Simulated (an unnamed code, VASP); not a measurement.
**One calculation of TiO2, two programs**

```
Ti O
1.0
     4.58900    0.00000    0.00000
     0.00000    4.84900    0.00000
    -0.70820    0.00000    4.77641
Ti O
4 8
Direct
  0.28062 0.04825 0.21144
  0.71938 0.54825 0.28856
  0.71938 0.95175 0.78856
  0.28062 0.45175 0.71144
  0.08280 0.36461 0.31255
  0.91720 0.86461 0.18745
  0.91720 0.63539 0.68745
  0.08280 0.13539 0.81255
  0.43301 0.76381 0.48652
  0.56699 0.26381 0.01348
  0.56699 0.23619 0.51348
  0.43301 0.73619 0.98652
```

Change from the starting cell: z stretched by +2 %, ions relaxed.

Alike in both runs: functional PBE; k mesh 7 × 6 × 7; occupations fermi-dirac, width 0.02 eV; no spin polarisation.

The unnamed code relaxed the structure, and its values are those at the end. VASP's run is a single point on that final structure, the one shown.

|  | VASP | unnamed code |
| --- | --- | --- |
| version | VASP 6.6.1 | unnamed code |
| potentials or method | VASP PAW PBE potentials, release 64 (Ti_sv, O) | plane-wave PAW, scalar-relativistic |
| plane-wave cutoff (eV) | 520 | 420 |
| valence electrons in the cell | 96 | 96 |

```csv
,VASP,unnamed code,unnamed code less VASP
gap on the k mesh at the Fermi level (eV),2.23,2.25,+0.020
pressure (GPa),24.2,23.3,-0.98
rms of the force components (eV/Å),0.015,0.002,-0.0131
```

The functional is the same, so the differences come from potentials, cutoffs and numerics. The unnamed code's warnings: stress scf threshold loose.

Run times:

|  | unnamed code | VASP |
| --- | --- | --- |
| wall time | 12 s | not given |
| run on | 4 threads | 1 core |
| processor | AMD EPYC 9R45 (Zen 5) | Intel Xeon Platinum 8488C (Sapphire Rapids) |
| launch command | `dft run input.yaml --threads 4 --pin off --max-ram 8192MiB --backend cpu --events-out ev --progress --plain --runs-dir out` | `mpirun -np 1 vasp_std > vasp.out` |

Each run was timed once on a host shared with other jobs, which can slow it. The unnamed code's time covers its whole relaxation, of 5 steps. The unnamed code was a development build. These times show the scale of the cost.
